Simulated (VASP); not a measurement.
# Cr: single point with PBE

The system is Cr.

```
Cr
1.0
    -1.38427    1.38427    1.32659
     1.38427   -1.38427    1.32659
     1.38427    1.38427   -1.32659
Cr
1
Direct
  0.00000 0.00000 0.00000
```

This cell differs from its parent crystal: strain -0.040 along x and y, -0.080 along z.

```
Program             : VASP 6.6.1
Task                : single point
Functional          : PBE
Potentials or basis : VASP PAW PBE potentials, release 64 (Cr_pv)
Cutoff              : 520 eV
k mesh              : 24 × 24 × 24
Occupations         : gaussian, width 0.15 eV
Spin                : no spin polarisation
```

- Pressure: 42.8 GPa
- Band gap on the k mesh: zero (band 6 reaches 15.80 eV, above the bottom of band 7 at 11.88 eV)

Stress tensor (GPa, compression positive):
```
35.98  0.00  0.00
 0.00 35.98  0.00
 0.00  0.00 56.40
```

Levels at points of the mesh, in eV from the Fermi level:
```tsv
k point	band 2	band 3	band 4	band 5	band 6	band 7	band 8	band 9	band 10	band 11
(0.00, 0.00, 0.00)	-42.57	-42.54	-8.32	-1.40	-0.97	-0.97	1.04	1.51	7.17	22.91
(0.50, 0.00, 0.00)	-43.00	-42.59	-5.17	-3.13	1.36	1.64	1.92	3.37	7.17	11.69
(0.50, 0.50, 0.00)	-42.93	-42.56	-5.10	-2.63	1.01	1.19	1.58	3.32	7.17	11.25
(0.50, 0.50, 0.50)	-43.52	-43.38	-5.29	-5.13	2.86	2.86	2.95	7.17	11.28	11.28
```

Wall time 34 s on 1 thread of Intel(R) Xeon(R) 6975P-C (Granite Rapids), on a shared host, peak memory 0.23 GiB.

Caveat: the cell differs from its parent crystal (strain -0.040 along x and y, -0.080 along z); the run has no spin polarisation. Spin polarisation is off, so any magnetic state and its effect on volume and gap are missing.
